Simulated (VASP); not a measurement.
Crystal: SrO.

```
CELL_PARAMETERS angstrom
0.00000 2.56630 2.56630
2.56630 0.00000 2.56630
2.56630 2.56630 0.00000
ATOMIC_POSITIONS crystal
Sr 0.50000 0.50000 0.50000
O 0.00000 0.00000 0.00000
```

Program: VASP 6.6.1. Alike in all runs: task single point; potentials or basis VASP PAW PBE potentials, release 64 (Sr_sv, O); no spin polarisation; cell as given; k mesh 5 × 5 × 5; cutoff (eV) 520; smearing fermi-dirac 0.05 eV.

**Question.** Order these runs on this cell by their band gap on the k mesh, lowest first.
A. level r2SCANh; share of exact exchange 0.1
B. level r2SCAN0; share of exact exchange 0.25
C. level PBEsol-based global hybrid with 25 % exact exchange; share of exact exchange 0.25

**Answer.** A (4.75 eV), C (5.59 eV), B (6.01 eV).

Caveats: all runs use coarse meshes; an odd mesh through Γ misses points on the zone boundary, where band edges can lie.

Timing: 3 timed runs behind this (inputs of 2 atoms) needed 11 to 13 min of wall time each, on one MPI rank of Intel Xeon Platinum 8259CL (Skylake/Cascade Lake) or Intel Xeon Platinum 8559C (Emerald Rapids). The hosts were shared with other jobs.
